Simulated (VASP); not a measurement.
A run of VASP 6.6.1:

The input POSCAR:

```
Ti3O4
1.0
   -2.0749943910      2.0749943910      4.0996407196
    2.0749943910     -2.0749943910      4.0996407196
    2.0749943910      2.0749943910     -4.0996407196
Ti O
3 4
Direct
    0.2500000000      0.7500000000      0.5000000000
    0.5000000000      0.5000000000      0.0000000000
    0.7500000000      0.2500000000      0.5000000000
    0.0000000000      0.5000000000      0.5000000000
    0.2439728680      0.2439728680      0.0000000000
    0.5000000000      0.0000000000      0.5000000000
    0.7560271320      0.7560271320      0.0000000000
```

File INCAR.step1:

```
SYSTEM = Ti3O4
PREC = Accurate
ENCUT = 520
EDIFF = 1E-7
ISMEAR = 0
SIGMA = 0.1
LREAL = .FALSE.
LASPH = .TRUE.
NELM = 100
ALGO = Normal
ISIF = 2
LWAVE = .FALSE.
LCHARG = .TRUE.
LMAXMIX = 4
GGA = PS
NBANDS = 39
```

KPOINTS.step1

```
regular mesh
0
G
  12 12 12
  0 0 0
```

INCAR.step2

```
SYSTEM = Ti3O4
PREC = Accurate
ENCUT = 520
EDIFF = 1E-7
ISMEAR = -5
SIGMA = 0.1
LREAL = .FALSE.
LASPH = .TRUE.
NELM = 100
ALGO = Normal
ISIF = 2
LWAVE = .FALSE.
LCHARG = .FALSE.
LMAXMIX = 4
GGA = PS
LORBIT = 11
NEDOS = 2001
ICHARG = 11
```

File KPOINTS.step2:

```
regular mesh
0
G
  18 18 18
  0 0 0
```

Potentials or basis: VASP PAW PBE potentials, release 64 (Ti_sv, O).

Command:

```sh
$ cat potpaw_PBE.64/Ti_sv/POTCAR potpaw_PBE.64/O/POTCAR > POTCAR
$ cp INCAR.step1 INCAR
$ cp KPOINTS.step1 KPOINTS
$ mpirun -np 1 vasp_std > vasp.out
$ cp INCAR.step2 INCAR
$ cp KPOINTS.step2 KPOINTS
$ mpirun -np 1 vasp_std > vasp.out
```

Hardware: 1 thread of Intel(R) Xeon(R) Platinum 8259CL CPU @ 2.50GHz (Skylake/Cascade Lake) (shared host).

**Question.** How long does it take, and how much memory?

**Answer.** It took 36 min on 1 thread of Intel(R) Xeon(R) Platinum 8259CL CPU @ 2.50GHz (Skylake/Cascade Lake), with other jobs on the host, peak memory 0.94 GiB. Counts: k points 480.
